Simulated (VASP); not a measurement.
# ZnSiP2 (I-42d) in VASP: notebook

ZnSiP2 is run at these levels: PBEsol; tasks: single point.

All numbers are computed with VASP 6.6.1; they aren't measurements. Logs are shortened: lines on timing, memory, paths and dates and some standing lists are left out, and cuts for length are marked.

**1. The cell of the first run**

The structure is tetragonal, space group I-42d (No. 122). The conventional cell has a = 5.264 Å, b = 5.264 Å, c = 10.247 Å, α = 90.00°, β = 90.00°, γ = 90.00°. Within 3.1 Å of Zn (site symmetry -4) lie 4 P at 2.31 Å. P (site symmetry 2) has 2 Si at 2.21 Å and 2 Zn at 2.31 Å within 2.9 Å. Within 2.9 Å of Si (site symmetry -4) lie 4 P at 2.21 Å.

**2. Single point, PBEsol**

INCAR reads:

```
SYSTEM = ZnSiP2
ALGO = Normal ; EDIFF = 1E-6
ENCUT = 500 ; GGA = PS
GGA_COMPAT = .False. ; ISIF = 2
ISMEAR = -1 ; LASPH = .True.
LCHARG = .True. ; LELF = .True.
LREAL = .False. ; LVHAR = .True.
LWAVE = .False. ; NBANDS = 36
NELM = 120 ; PREC = Accurate
SIGMA = 0.05
```

KPOINTS reads:

```
k-points
0
Gamma
  7 7 7
  0 0 0
```

POSCAR reads:

```
ZnSiP2
1.0
   -2.6318571686      2.6318571686      5.1232653551
    2.6318571686     -2.6318571686      5.1232653551
    2.6318571686      2.6318571686     -5.1232653551
Zn P Si
2 4 2
Direct
    0.7500000000      0.2500000000      0.5000000000
    0.0000000000      0.0000000000      0.0000000000
    0.1423012000      0.6250000000      0.0173012000
    0.6076988000      0.1250000000      0.9826988000
    0.8750000000      0.8576988000      0.4826988000
    0.3750000000      0.3923012000      0.5173012000
    0.2500000000      0.7500000000      0.5000000000
    0.5000000000      0.5000000000      0.0000000000
```

Potentials or basis: VASP PAW PBE potentials, release 64 (Zn, P, Si).

Launch:

```sh
cat potpaw_PBE.64/Zn/POTCAR potpaw_PBE.64/P/POTCAR potpaw_PBE.64/Si/POTCAR > POTCAR
mpirun -np 1 vasp_std > vasp.out
```

OUTCAR:

```text
SYSTEM = ZnSiP2
   EDIFF = 1E-6
   ENCUT = 500
   GGA = PS
   ISIF = 2
   ISMEAR = -1
   LASPH = .True.
   LREAL = .False.
   NELM = 120
   PREC = Accurate

 ion  position               nearest neighbor table
   1  0.750  0.250  0.500-   3 2.31   5 2.31   6 2.31   4 2.31
   2  0.000  0.000  0.000-   6 2.31   3 2.31   4 2.31   5 2.31
   3  0.142  0.625  0.017-   7 2.21   8 2.21   2 2.31   1 2.31
   4  0.608  0.125  0.983-   7 2.21   8 2.21   1 2.31   2 2.31
   5  0.875  0.858  0.483-   7 2.21   8 2.21   2 2.31   1 2.31
   6  0.375  0.392  0.517-   8 2.21   7 2.21   1 2.31   2 2.31
   7  0.250  0.750  0.500-   3 2.21   4 2.21   5 2.21   6 2.21
   8  0.500  0.500  0.000-   6 2.21   4 2.21   5 2.21   3 2.21

  LATTYP: Found a body centered tetragonal cell.
 ALAT       =     5.2637143372
 C/A-ratio  =     1.9466350288

  Lattice vectors:

 A1 = (  -2.6318571686,   2.6318571686,   5.1232653551)
 A2 = (   2.6318571686,  -2.6318571686,   5.1232653551)
 A3 = (   2.6318571686,   2.6318571686,  -5.1232653551)

Analysis of symmetry for initial positions (statically):
=====================================================================
 Subroutine PRICEL returns:
 Original cell was already a primitive cell.

 Routine SETGRP: Setting up the symmetry group for a
 body centered tetragonal supercell.

 Subroutine GETGRP returns: Found  8 space group operations
 (whereof  4 operations were pure point group operations)
 out of a pool of 16 trial point group operations.

The static configuration has the point symmetry S_4 .
 The point group associated with its full space group is D_2d.

Analysis of symmetry for dynamics (positions and initial velocities):
=====================================================================
 Subroutine PRICEL returns:
 Original cell was already a primitive cell.

 Routine SETGRP: Setting up the symmetry group for a
 body centered tetragonal supercell.

 Subroutine GETGRP returns: Found  8 space group operations
 (whereof  4 operations were pure point group operations)
 out of a pool of 16 trial point group operations.

The dynamic configuration has the point symmetry S_4 .
 The point group associated with its full space group is D_2d.

 Subroutine INISYM returns: Found  8 space group operations
 (whereof  4 operations are pure point group operations),
 and found     1 'primitive' translations

----------------------------------------------------------------------------------------

                                     Primitive cell

  volume of cell :     141.9487

  direct lattice vectors                    reciprocal lattice vectors
    -2.631857169  2.631857169  5.123265355     0.000000000  0.189979915  0.097594008
     2.631857169 -2.631857169  5.123265355     0.189979915  0.000000000  0.097594008
     2.631857169  2.631857169 -5.123265355     0.189979915  0.189979915  0.000000000

  length of vectors
     6.332550214  6.332550214  6.332550214     0.213581269  0.213581269  0.268672172

  position of ions in fractional coordinates (direct lattice)
     0.750000000  0.250000000  0.500000000
     0.000000000  0.000000000  0.000000000
     0.142301200  0.625000000  0.017301200
     0.607698800  0.125000000  0.982698800
     0.875000000  0.857698800  0.482698800
     0.375000000  0.392301200  0.517301200
     0.250000000  0.750000000  0.500000000
     0.500000000  0.500000000  0.000000000

  ion indices of the primitive-cell ions
   primitive index   ion index
                 1           1
                 2           2
                 3           3
                 4           4
                 5           5
                 6           6
                 7           7
                 8           8

----------------------------------------------------------------------------------------

 KPOINTS: k-points

Automatic generation of k-mesh.
 Grid dimensions read from file:
 generate k-points for:    7    7    7

 Generating k-lattice:

  Cartesian coordinates                     Fractional coordinates (reciprocal lattice)
     0.000000000  0.027139988  0.013942001     0.142857143 -0.000000000  0.000000000
     0.027139988  0.000000000  0.013942001    -0.000000000  0.142857143  0.000000000
     0.027139988  0.027139988  0.000000000     0.000000000  0.000000000  0.142857143

  Length of vectors
     0.030511610  0.030511610  0.038381739

  Shift w.r.t. Gamma in fractional coordinates (k-lattice)
     0.000000000  0.000000000  0.000000000

 Subroutine IBZKPT returns following result:
 ===========================================

 Found     40 irreducible k-points:

 Following reciprocal coordinates:
            Coordinates               Weight
  0.000000  0.000000  0.000000      1.000000
  0.142857 -0.000000  0.000000      8.000000
  0.285714 -0.000000  0.000000      8.000000
  0.428571 -0.000000  0.000000      8.000000
  0.142857  0.142857  0.000000      8.000000
  0.285714  0.142857  0.000000     16.000000
[... 16 lines left out ...]
 -0.142857  0.285714  0.142857      8.000000
 -0.428571  0.428571  0.142857      8.000000
 [... further k-points ...]
   k-points           NKPTS =     40   k-points in BZ     NKDIM =     40   number of bands    NBANDS=     36
   number of dos      NEDOS =    301   number of ions     NIONS =      8
   total plane-waves  NPLWV = 110592
   dimension x,y,z NGX =    48 NGY =   48 NGZ =   48
   dimension x,y,z NGXF=    96 NGYF=   96 NGZF=   96
   ions per type =               2   4   2
   NGX,Y,Z   is equivalent  to a cutoff of  12.60, 12.60, 12.60 a.u.
   NGXF,Y,Z  is equivalent  to a cutoff of  25.20, 25.20, 25.20 a.u.
 SYSTEM =  ZnSiP2
   PREC   = accura    normal or accurate (medium, high low for compatibility)
   ISTART =      0    job   : 0-new  1-cont  2-samecut
   ICHARG =      2    charge: 1-file 2-atom 10-const
   ISPIN  =      1    spin polarized calculation?
   LNONCOLLINEAR =      F non collinear calculations
   LSORBIT =      F    spin-orbit coupling
   LASPH  =      T    aspherical Exc in radial PAW
   ENCUT  =  500.0 eV  36.75 Ry    6.06 a.u.  11.55 11.55 11.55*2*pi/ulx,y,z
   NELM   =    120;   NELMIN=  2; NELMDL= -5     # of ELM steps
   EDIFF  = 0.1E-05   stopping-criterion for ELM
   LREAL  =      F    real-space projection
   EDIFFG = 0.1E-04   stopping-criterion for IOM
   NSW    =      0    number of steps for IOM
   IBRION =     -1    ionic relax: 0-MD 1-quasi-New 2-CG
   NFREE  =      0    steps in history (QN), initial steepest desc. (CG)
   ISIF   =      2    stress and relaxation
   ISYM   =      2    0-nonsym 1-usesym 2-fastsym
   POTIM  = 0.5000    time-step for ionic-motion
   TEBEG  =    0.0;   TEEND  =   0.0 temperature during run
   PSTRESS=    0.0 pullay stress
   NELECT =      52.0000    total number of electrons
   NUPDOWN=      -1.0000    fix difference up-down
   EMIN   =  10.00;   EMAX   =-10.00  energy-range for DOS
   EFERMI =   0.00;   METHOD = LEGACY
   ISMEAR =    -1;   SIGMA  =   0.05  broadening in eV -4-tet -1-fermi 0-gaus
   EFERMI_NEDOS =   21; number of points for ismear=-14 and -15
   IALGO  =     38    algorithm
   IMIX   =      4    mixing-type and parameters
     AMIX     =   0.40;   BMIX     =  1.00
     AMIX_MAG =   1.60;   BMIX_MAG =  1.00
  volume/ion in A,a.u.               =      17.74       119.74
  Fermi-wavevector in a.u.,A,eV,Ry     =   1.171383  2.213592 18.669062  1.372137
  Thomas-Fermi vector in A             =   2.307827
   LORBIT       =      0    0 simple, 1 ext, 2 COOP (PROOUT), +10 PAW based schemes
   GGA     = PS    functional components
   LHFCALC =     F    Hartree Fock is set to
   AEXX    =    0.0000 exact exchange contribution
   IVDW    =     0    specifies the selected vdW correction
   LEPSILON=     F    determine dielectric tensor
   LRPA    =     F    only Hartree local field effects (RPA)
 non-spin polarized calculation
  energy-cutoff  :      500.00
  volume of cell :      141.95
 maximum number of plane-waves:      3651
 NGX is ok and might be reduce to    48
   NGX = 23   NGY = 23   NGZ = 23

 number of electron      51.9999991 magnetization

 Free energy of the ion-electron system (eV)
  ---------------------------------------------------
  ext. energy  EPLUGINS =         0.00000000
  ---------------------------------------------------
  free energy    TOTEN  =       -40.08809532 eV

  energy without entropy =      -40.08809502  energy(sigma->0) =      -40.08809517

 E-fermi :   5.7279     XC(G=0): -10.2498

 val. band max:        5.1963051858   @ k =   0.0000   0.0000   0.0000
 cond. band min:       6.2595097151   @ k =   0.0000   0.0000   0.0000
 fundamental gap:      1.0632045294
 Fermi energy:         5.7278975899

 k-point     1 :       0.0000    0.0000    0.0000
  band No.  band energies     occupation
      1      -8.3295      2.00000
      2      -5.1405      2.00000
      3      -5.1274      2.00000
      4      -5.1274      2.00000
      5      -3.6629      2.00000
      6      -1.8794      2.00000
[... 28 lines left out ...]
     35      10.5876      0.00000
     36      10.9336      0.00000

 k-point     2 :       0.1429   -0.0000    0.0000
  band No.  band energies     occupation
      1      -8.2294      2.00000
      2      -5.3942      2.00000
      3      -5.2162      2.00000
      4      -5.1736      2.00000
      5      -3.4302      2.00000
      6      -1.9283      2.00000
[... 28 lines left out ...]
     35      10.4024      0.00000
     36      11.0825      0.00000

 k-point     3 :       0.2857   -0.0000    0.0000
  band No.  band energies     occupation
      1      -7.9442      2.00000
      2      -5.9480      2.00000
      3      -5.3751      2.00000
      4      -5.2808      2.00000
      5      -3.0406      2.00000
      6      -2.1132      2.00000
[... 28 lines left out ...]
     35      10.6128      0.00000
     36      11.1780      0.00000
[... 742 lines left out ...]
 k-point    23 :      -0.1429    0.2857    0.1429
  band No.  band energies     occupation
      1      -7.6712      2.00000
      2      -6.2689      2.00000
      3      -5.7354      2.00000
      4      -5.1495      2.00000
      5      -2.8373      2.00000
      6      -2.1832      2.00000
[... 28 lines left out ...]
     35      11.1720      0.00000
     36      11.3867      0.00000

 k-point    24 :      -0.4286    0.4286    0.1429
  band No.  band energies     occupation
      1      -7.0956      2.00000
      2      -6.6567      2.00000
      3      -5.8454      2.00000
      4      -5.5317      2.00000
      5      -2.4539      2.00000
      6      -2.2979      2.00000
[... 28 lines left out ...]
     35      10.3857      0.00000
     36      10.6344      0.00000

 [... further k-points ...]

------------------------ aborting loop because EDIFF is reached ----------------------------------------

  FORCE on cell =-STRESS in cart. coord.  units (eV):
  Direction    XX          YY          ZZ          XY          YZ          ZX
  --------------------------------------------------------------------------------------
  -------------------------------------------------------------------------------------
  Total        5.2493639      5.2493639      5.2545735      0.0000000      0.0000000      0.0000000
  in kB       59.2496500     59.2496500     59.3084506      0.0000000      0.0000000      0.0000000
  external PRESSURE =      59.2692502 kB  Pullay stress =       0.0000000 kB

 VOLUME and BASIS-vectors are now :
 -----------------------------------------------------------------------------
  energy-cutoff  :      500.00
  volume of cell :      141.95
      direct lattice vectors                 reciprocal lattice vectors
    -2.631857169  2.631857169  5.123265355     0.000000000  0.189979915  0.097594008
     2.631857169 -2.631857169  5.123265355     0.189979915  0.000000000  0.097594008
     2.631857169  2.631857169 -5.123265355     0.189979915  0.189979915  0.000000000

 POSITION                                       TOTAL-FORCE (eV/Angst)
 -----------------------------------------------------------------------------------
      0.00000      2.63186      2.56163         0.000000     -0.000000      0.000000
      0.00000      0.00000      0.00000         0.000000     -0.000000     -0.000000
      1.31593     -1.22486      3.84245         0.000000     -0.306881     -0.000000
      1.31593      3.85672     -1.28082         0.000000      0.306881      0.000000
      1.22486      1.31593      6.40408         0.306881     -0.000000      0.000000
      1.40700      1.31593      1.28082        -0.306881     -0.000000     -0.000000
      2.63186      0.00000      2.56163         0.000000     -0.000000     -0.000000
      0.00000      0.00000      5.12327         0.000000     -0.000000     -0.000000
 -----------------------------------------------------------------------------------
    total drift:                               -0.000003     -0.000003     -0.000002

  FREE ENERGIE OF THE ION-ELECTRON SYSTEM (eV)
  ---------------------------------------------------
  free  energy   TOTEN  =       -40.0880953193 eV

  energy  without entropy=      -40.0880950208  energy(sigma->0) =      -40.08809517
```

Run time: 4.4 min. Hardware: 1 thread of Intel Xeon Platinum 8488C (Sapphire Rapids), shared host; peak memory 0.41 GiB.

Results:

```
Free energy            : -40.0881 eV
Pressure               : 5.9 GPa
Largest force          : 0.307 eV/Å
Band gap on the k mesh : 1.06 eV
```

Forces on the atoms (eV/Å):
```
Zn   0.000  0.000  0.000
Zn   0.000  0.000  0.000
P    0.000 -0.307  0.000
P    0.000  0.307  0.000
P    0.307  0.000  0.000
P   -0.307  0.000  0.000
Si   0.000  0.000  0.000
Si   0.000  0.000  0.000
```

Caveat: the cell stands under pressure; the PAW data sets were made with another functional, which shifts forces and pressure a little; an odd mesh through Γ misses points on the zone boundary, where band edges can lie.

**3. Single point, PBEsol**

This run uses another cell than the first one, of 18.50 Å³/atom.

INCAR reads:

```
SYSTEM = ZnSiP2
PREC = Accurate ; ENCUT = 500
EDIFF = 1E-6 ; ISMEAR = -1
SIGMA = 0.05 ; LREAL = .False.
LASPH = .True. ; NELM = 120
ALGO = Normal ; ISIF = 2
LWAVE = .False. ; LCHARG = .False.
GGA = PS ; NBANDS = 36
GGA_COMPAT = .False.
```

KPOINTS reads:

```
regular mesh
0
Gamma
  7 7 7
  0 0 0
```

Changes to POSCAR since step 2:

```diff
@@ -2,5 +2,5 @@
 1.0
-   -2.6318571686      2.6318571686      5.1232653551
-    2.6318571686     -2.6318571686      5.1232653551
-    2.6318571686      2.6318571686     -5.1232653551
+   -2.6686711277      2.6686711277      5.1949286974
+    2.6686711277     -2.6686711277      5.1949286974
+    2.6686711277      2.6686711277     -5.1949286974
 Zn P Si
```

Potentials or basis: VASP PAW PBE potentials, release 64 (Zn, P, Si).

Launch:

```sh
cat potpaw_PBE.64/Zn/POTCAR potpaw_PBE.64/P/POTCAR potpaw_PBE.64/Si/POTCAR > POTCAR
mpirun -np 1 vasp_std > vasp.out
```

It took 4.7 min on 1 thread of Intel Xeon Platinum 8488C (Sapphire Rapids), shared host; peak memory 0.41 GiB.

It converged, with:

- Free energy: -40.2234 eV
- Pressure: 1.4 GPa
- Largest force: 0.195 eV/Å
- Band gap on the k mesh: 1.15 eV

Forces in eV/Å, atoms in the order of the input:
```
Zn   0.000  0.000  0.000
Zn   0.000  0.000  0.000
P    0.000 -0.195  0.000
P    0.000  0.195  0.000
P    0.195  0.000  0.000
P   -0.195  0.000  0.000
Si   0.000  0.000  0.000
Si   0.000  0.000  0.000
```

Levels at points of the mesh, in eV from the valence-band top:
| k point | band 24 | band 25 | band 26 | band 27 | band 28 | band 29 |
| --- | --- | --- | --- | --- | --- | --- |
| (0.00, 0.00, 0.00) | -0.13 | -0.13 | 0.00 | 1.15 | 1.78 | 2.77 |

Caveat: the PAW data sets were made with another functional, which shifts forces and pressure a little; an odd mesh through Γ misses points on the zone boundary, where band edges can lie.

**4. Single point, PBEsol**

This run uses another cell than the first one, of 18.88 Å³/atom.

INCAR reads:

```
  PREC = Accurate
  ENCUT = 500
  EDIFF = 1E-6
  ISMEAR = -1
  SIGMA = 0.05
  LREAL = F
  LASPH = T
  NELM = 120
  ALGO = Normal
  ISIF = 2
  LWAVE = F
  LCHARG = F
  GGA = PS
  NBANDS = 36
  GGA_COMPAT = F
```

KPOINTS reads:

```
Automatic mesh
0
Gamma
  7 7 7
```

Changes to POSCAR since step 3:

```diff
@@ -2,5 +2,5 @@
 1.0
-   -2.6686711277      2.6686711277      5.1949286974
-    2.6686711277     -2.6686711277      5.1949286974
-    2.6686711277      2.6686711277     -5.1949286974
+   -2.6867032364      2.6867032364      5.2300306318
+    2.6867032364     -2.6867032364      5.2300306318
+    2.6867032364      2.6867032364     -5.2300306318
 Zn P Si
```

Launch:

```sh
cat potpaw_PBE.64/Zn/POTCAR potpaw_PBE.64/P/POTCAR potpaw_PBE.64/Si/POTCAR > POTCAR
mpirun -np 1 vasp_std > vasp.out
```

Run time: 4.8 min. Hardware: 1 thread of Intel Xeon Platinum 8488C (Sapphire Rapids), shared host; peak memory 0.41 GiB.

The run converged. Its results:

| Item | Value |
| --- | --- |
| Free energy | -40.2311 eV |
| Pressure | -0.6 GPa |
| Largest force | 0.145 eV/Å |
| Band gap on the k mesh | 1.20 eV |

Forces on the atoms (eV/Å):
```
Zn   0.000  0.000  0.000
Zn   0.000  0.000  0.000
P    0.000 -0.145  0.000
P    0.000  0.145  0.000
P    0.145  0.000  0.000
P   -0.145  0.000  0.000
Si   0.000  0.000  0.000
Si   0.000  0.000  0.000
```

Levels at points of the mesh, in eV from the valence-band top:
```csv
k point,band 24,band 25,band 26,band 27,band 28,band 29
"(0.00, 0.00, 0.00)",-0.13,-0.13,0.00,1.20,1.80,2.59
```

Caveat: the PAW data sets were made with another functional, which shifts forces and pressure a little; an odd mesh through Γ misses points on the zone boundary, where band edges can lie.

**5. Single point, PBEsol**

This run uses another cell than the first one, of 19.25 Å³/atom.

INCAR reads:

```
SYSTEM = ZnSiP2
ALGO = Normal
EDIFF = 1E-6
ENCUT = 500
GGA = PS
GGA_COMPAT = .False.
ISIF = 2
ISMEAR = -1
LASPH = .True.
LCHARG = .False.
LREAL = .False.
LWAVE = .False.
NBANDS = 36
NELM = 120
PREC = Accurate
SIGMA = 0.05
```

KPOINTS reads:

```
k-points
0
Gamma
  7 7 7
  0 0 0
```

Changes to POSCAR since step 4:

```diff
@@ -2,5 +2,5 @@
 1.0
-   -2.6867032364      2.6867032364      5.2300306318
-    2.6867032364     -2.6867032364      5.2300306318
-    2.6867032364      2.6867032364     -5.2300306318
+   -2.7044964916      2.7044964916      5.2646676057
+    2.7044964916     -2.7044964916      5.2646676057
+    2.7044964916      2.7044964916     -5.2646676057
 Zn P Si
```

Launch:

```sh
cat potpaw_PBE.64/Zn/POTCAR potpaw_PBE.64/P/POTCAR potpaw_PBE.64/Si/POTCAR > POTCAR
mpirun -np 1 vasp_std > vasp.out
```

Wall time 4.4 min (1 thread of Intel Xeon Platinum 8488C (Sapphire Rapids), shared host); peak memory 0.41 GiB.

The run converged. Its results:

```
Free energy            : -40.2044 eV
Pressure               : -2.3 GPa
Largest force          : 0.099 eV/Å
Band gap on the k mesh : 1.23 eV
```

Forces on the atoms (eV/Å):
```
Zn   0.000  0.000  0.000
Zn   0.000  0.000  0.000
P    0.000 -0.099  0.000
P    0.000  0.099  0.000
P    0.099  0.000  0.000
P   -0.099  0.000  0.000
Si   0.000  0.000  0.000
Si   0.000  0.000  0.000
```

Levels at points of the mesh, in eV from the valence-band top:
```
           k point  band 24  band 25  band 26  band 27  band 28  band 29
(0.00, 0.00, 0.00)    -0.13    -0.13     0.00     1.23     1.82     2.41
```

Caveat: the PAW data sets were made with another functional, which shifts forces and pressure a little; an odd mesh through Γ misses points on the zone boundary, where band edges can lie.

**6. Overview**

| cell | gap on the mesh (eV) | pressure (GPa) | largest force (eV/Å) |
| --- | --- | --- | --- |
| a = 6.333 Å, angles 130.9, 130.9, 72.0°, 8 atoms | 1.06 | 5.9 | 0.31 |
| a = 6.421 Å, angles 130.9, 130.9, 72.0°, 8 atoms | 1.15 | 1.4 | 0.19 |
| a = 6.465 Å, angles 130.9, 130.9, 72.0°, 8 atoms | 1.20 | -0.6 | 0.14 |
| a = 6.507 Å, angles 130.9, 130.9, 72.0°, 8 atoms | 1.23 | -2.3 | 0.10 |

Alike in all rows: task single point; level PBEsol; potentials or basis VASP PAW PBE potentials, release 64 (Zn, P, Si); no spin polarisation; k mesh 7 × 7 × 7; cutoff (eV) 500; smearing fermi-dirac 0.05 eV.

Caveats: the PAW data sets were made with another functional, which shifts forces and pressure a little; an odd mesh through Γ misses points on the zone boundary, where band edges can lie; the cell stands under pressure (at least some runs).

Absolute energies hang on the potentials; compare differences alone.
